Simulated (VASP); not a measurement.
# SrAlO4 (F-43m) in VASP: a series of runs, part 2 of 2

VASP 6.6.1. Earlier steps stand in the parts before.

## (4) Relaxation of cell and atoms, PBE

This run uses another cell than the first one, of 14.96 Å³/atom.

INCAR

```
ALGO = Normal
EDIFF = 1E-7
EDIFFG = -0.08
ENCUT = 600
GGA = PE
GGA_COMPAT = F
IBRION = 2
ISIF = 3
ISMEAR = 0
LASPH = T
LCHARG = F
LREAL = F
LWAVE = F
NELM = 120
NELMIN = 4
NSW = 36
PREC = Accurate
SIGMA = 0.2
```

KPOINTS

```
k-points
0
Gamma
  4 4 4
```

POSCAR

```
SrAlO4
1.0
    0.0000000000      3.5538549000      3.5538549000
    3.5538549000      0.0000000000      3.5538549000
    3.5538549000      3.5538549000      0.0000000000
Sr Al O
1 1 4
Direct
    0.0000000000      0.0000000000      0.0000000000
    0.2500000000      0.2500000000      0.2500000000
    0.1250000000      0.6250000000      0.6250000000
    0.6250000000      0.6250000000      0.6250000000
    0.6250000000      0.1250000000      0.6250000000
    0.6250000000      0.6250000000      0.1250000000
```

Potentials or basis: VASP PAW PBE potentials, release 64 (Sr_sv, Al, O).

Launch:

```sh
$ cat potpaw_PBE.64/Sr_sv/POTCAR potpaw_PBE.64/Al/POTCAR potpaw_PBE.64/O/POTCAR > POTCAR
$ mpirun -np 1 vasp_std > vasp.out
```

OUTCAR:

```text
EDIFF = 1E-7
   EDIFFG = -0.08
   ENCUT = 600
   GGA = PE
   IBRION = 2
   ISIF = 3
   ISMEAR = 0
   LASPH = T
   LREAL = F
   NELM = 120
   NELMIN = 4
   NSW = 36
   PREC = Accurate

 ion  position               nearest neighbor table
   1  0.000  0.000  0.000-   3 2.95   5 2.95   6 2.95   4 2.95   4 2.95   4 2.95   3 2.95   6 2.95
                             5 2.95   3 2.95   5 2.95   6 2.95   2 3.08   2 3.08   2 3.08   2 3.08
   2  0.250  0.250  0.250-   1 3.08   1 3.08   1 3.08   1 3.08
   3  0.125  0.625  0.625-   1 2.95   1 2.95   1 2.95
   4  0.625  0.625  0.625-   1 2.95   1 2.95   1 2.95
   5  0.625  0.125  0.625-   1 2.95   1 2.95   1 2.95
   6  0.625  0.625  0.125-   1 2.95   1 2.95   1 2.95

  LATTYP: Found a face centered cubic cell.
 ALAT       =     7.1077098000

  Lattice vectors:

 A1 = (   0.0000000000,   3.5538549000,   3.5538549000)
 A2 = (   3.5538549000,   0.0000000000,   3.5538549000)
 A3 = (   3.5538549000,   3.5538549000,   0.0000000000)

Analysis of symmetry for initial positions (statically):
=====================================================================
 Subroutine PRICEL returns:
 Original cell was already a primitive cell.

 Routine SETGRP: Setting up the symmetry group for a
 face centered cubic supercell.

 Subroutine GETGRP returns: Found 24 space group operations
 (whereof 24 operations were pure point group operations)
 out of a pool of 48 trial point group operations.

The static configuration has the point symmetry T_d .

Analysis of symmetry for dynamics (positions and initial velocities):
=====================================================================
 Subroutine PRICEL returns:
 Original cell was already a primitive cell.

 Routine SETGRP: Setting up the symmetry group for a
 face centered cubic supercell.

 Subroutine GETGRP returns: Found 24 space group operations
 (whereof 24 operations were pure point group operations)
 out of a pool of 48 trial point group operations.

The dynamic configuration has the point symmetry T_d .

 Subroutine INISYM returns: Found 24 space group operations
 (whereof 24 operations are pure point group operations),
 and found     1 'primitive' translations

[... 92 lines left out ...]
   ISYM   =      2    0-nonsym 1-usesym 2-fastsym
   POTIM  = 0.5000    time-step for ionic-motion
   TEBEG  =    0.0;   TEEND  =   0.0 temperature during run
   PSTRESS=    0.0 pullay stress
   NELECT =      37.0000    total number of electrons
   NUPDOWN=      -1.0000    fix difference up-down
   EMIN   =  10.00;   EMAX   =-10.00  energy-range for DOS
   EFERMI =   0.00;   METHOD = LEGACY
   ISMEAR =     0;   SIGMA  =   0.20  broadening in eV -4-tet -1-fermi 0-gaus
   EFERMI_NEDOS =   21; number of points for ismear=-14 and -15
   IALGO  =     38    algorithm
   IMIX   =      4    mixing-type and parameters
     AMIX     =   0.40;   BMIX     =  1.00
     AMIX_MAG =   1.60;   BMIX_MAG =  1.00
  volume/ion in A,a.u.               =      14.96       100.97
  Fermi-wavevector in a.u.,A,eV,Ry     =   1.218332  2.302314 20.195581  1.484333
  Thomas-Fermi vector in A             =   2.353622
   LORBIT       =      0    0 simple, 1 ext, 2 COOP (PROOUT), +10 PAW based schemes
   GGA     = PE    functional components
   LHFCALC =     F    Hartree Fock is set to
   AEXX    =    0.0000 exact exchange contribution
   IVDW    =     0    specifies the selected vdW correction
   LEPSILON=     F    determine dielectric tensor
   LRPA    =     F    only Hartree local field effects (RPA)
 conjugate gradient relaxation of ions
 non-spin polarized calculation
 Gauss-broadening in eV      SIGMA  =   0.20
  energy-cutoff  :      600.00
  volume of cell :       89.77
 maximum number of plane-waves:      3028
   NGX = 21   NGY = 21   NGZ = 21

--------------------------------------- Ionic step        1  -------------------------------------------

 number of electron      37.0000010 magnetization

 Free energy of the ion-electron system (eV)
  ---------------------------------------------------
  ext. energy  EPLUGINS =         0.00000000
  ---------------------------------------------------
  free energy    TOTEN  =       -23.60910533 eV

  energy without entropy =      -23.47541512  energy(sigma->0) =      -23.54226023

 E-fermi :   1.8789     XC(G=0):  -9.8902

 val. band max:        1.8050812295   @ k =  -0.2500   0.5000   0.2500
 cond. band min:       1.9379120413   @ k =   0.0000   0.0000   0.0000
 fundamental gap:      0.1328308118
 Fermi energy:         1.8789054366

 k-point     1 :       0.0000    0.0000    0.0000
  band No.  band energies     occupation
      1     -32.1388      2.00000
      2     -15.6181      2.00000
      3     -14.2090      2.00000
      4     -14.2090      2.00000
      5     -14.2090      2.00000
      6     -13.7975      2.00000
[... 388 lines left out ...]
--------------------------------------- Ionic step        6  -------------------------------------------

 number of electron      36.9999997 magnetization

 Free energy of the ion-electron system (eV)
  ---------------------------------------------------
  ext. energy  EPLUGINS =         0.00000000
  ---------------------------------------------------
  free energy    TOTEN  =       -24.38917088 eV

  energy without entropy =      -24.29827126  energy(sigma->0) =      -24.34372107

 E-fermi :   3.9102     XC(G=0): -10.9276

 val. band max:        3.9000793149   @ k =   0.0000   0.0000   0.0000
 cond. band min:       3.9129178679   @ k =   0.2500   0.0000   0.0000
 fundamental gap:      0.0128385530
 Fermi energy:         3.9101502203

 k-point     1 :       0.0000    0.0000    0.0000
  band No.  band energies     occupation
      1     -29.8878      2.00000
      2     -14.9953      2.00000
      3     -12.4109      2.00000
      4     -12.4109      2.00000
      5     -12.4109      2.00000
      6     -11.8476      2.00000
[... 222 lines left out ...]
  FREE ENERGIE OF THE ION-ELECTRON SYSTEM (eV)
  ---------------------------------------------------
  free  energy   TOTEN  =       -24.3891708832 eV

  energy  without entropy=      -24.2982712568  energy(sigma->0) =      -24.34372107

 reached required accuracy - stopping structural energy minimisation
```

OSZICAR:

```text
N       E                     dE             d eps       ncg     rms          rms(c)
DAV:   1     0.229279909399E+03    0.22928E+03   -0.20942E+04   352   0.175E+03
DAV:   2    -0.866890532198E+01   -0.23795E+03   -0.23332E+03   458   0.316E+02
DAV:   3    -0.259710148602E+02   -0.17302E+02   -0.16888E+02   452   0.836E+01
[... 68 lines left out ...]
DAV:   4    -0.243891658432E+02    0.62256E-04   -0.19029E-04   396   0.138E-01    0.372E-02
DAV:   5    -0.243891697660E+02   -0.39228E-05   -0.70281E-05   370   0.585E-02    0.171E-02
DAV:   6    -0.243891707403E+02   -0.97434E-06   -0.46810E-06   528   0.150E-02    0.407E-03
DAV:   7    -0.243891708531E+02   -0.11279E-06   -0.54279E-07   396   0.595E-03    0.119E-03
DAV:   8    -0.243891708832E+02   -0.30116E-07   -0.10671E-07   194   0.235E-03
   6 F= -.24389171E+02 E0= -.24343721E+02  d E =-.211036E-01
```

Run time: 90 s. Hardware: 1 thread of Intel Xeon 8481C, shared host; peak memory 0.25 GiB.

Results:

```
Free energy                           : -24.3892 eV
Relaxed volume                        : 12.04 Å³/atom
Relaxed cell                          : a = 4.674 Å, b = 4.674 Å, c = 4.674 Å, α = 60.00°, β = 60.00°, γ = 60.00°
Space group after relaxing (to 0.1 Å) : F-43m (No. 216)
Energy gained by relaxing             : 130.0 meV/atom
Ionic steps                           : 6
Pressure after relaxing               : 0.5 GPa
Band gap on the k mesh                : zero (an odd number of electrons rules out a gap without spin polarisation)
```

Step by step:
| step | energy change (eV) | largest force (eV/Å) | pressure (GPa) | volume (Å³) |
| --- | --- | --- | --- | --- |
| 1 | 0.0000 | 0.2700 | -11.18 | 89.77 |
| 2 | -0.6907 | 0.3499 | -4.36 | 76.87 |
| 3 | -0.7585 | 0.3498 | -0.17 | 72.73 |
| 4 | -0.7590 | 0.3487 | 0.31 | 72.33 |
| 5 | -0.7770 | 0.1389 | 0.37 | 72.26 |
| 6 | -0.7801 | 0.0035 | 0.47 | 72.22 |

Final structure:
```xyz
6
Lattice="0.0000 3.3053 3.3053 3.3053 0.0000 3.3053 3.3053 3.3053 0.0000" Properties=species:S:1:pos:R:3 pbc="T T T"
Sr    0.0000    0.0000    0.0000
Al    1.6527    1.6527    1.6527
O     4.1048    2.5059    2.5059
O     4.1048    4.1048    4.1048
O     2.5059    4.1048    2.5059
O     2.5059    2.5059    4.1048
```

Caveat: the k points lie up to 0.41 Å⁻¹ apart in the final cell, too coarse for converged energies and pressures of a metal; the volume moved by over 15 % at a fixed basis, so the end points are rough; an odd number of electrons without spin polarisation forces a metal; a magnetic or distorted state may lie lower.

## (5) Overview

```csv
cell,gap on the mesh (eV),pressure (GPa),relaxed volume (Å³/atom),largest force (eV/Å)
"relaxed from a = 5.083 Å, angles 60.0°, 6 atoms, atomic positions A",none,0.2,17.24,0.02
"relaxed from a = 4.771 Å, angles 60.0°, 6 atoms, atomic positions B",none,0.3,12.07,0.06
"relaxed from a = 5.026 Å, angles 60.0°, 6 atoms, atomic positions C",none,0.5,12.04,-
```

Alike in all rows: task relaxation of cell and atoms; level PBE; potentials or basis VASP PAW PBE potentials, release 64 (Sr_sv, Al, O); no spin polarisation; k mesh 4 × 4 × 4; cutoff (eV) 600; smearing gaussian 0.2 eV.

Caveats: all runs use coarse meshes; an odd number of electrons without spin polarisation forces a metal; a magnetic or distorted state may lie lower; the relaxation stopped at a loose force limit of 0.08 eV/Å, so its end isn't a converged minimum (at least some runs); the volume moved by over 15 % at a fixed basis, so the end points are rough (at least some runs).

Total energies depend on the potentials used, so only differences within one code and one set of settings carry meaning.

The gap in the log of VASP goes by the Fermi energy; the results here count the filled bands.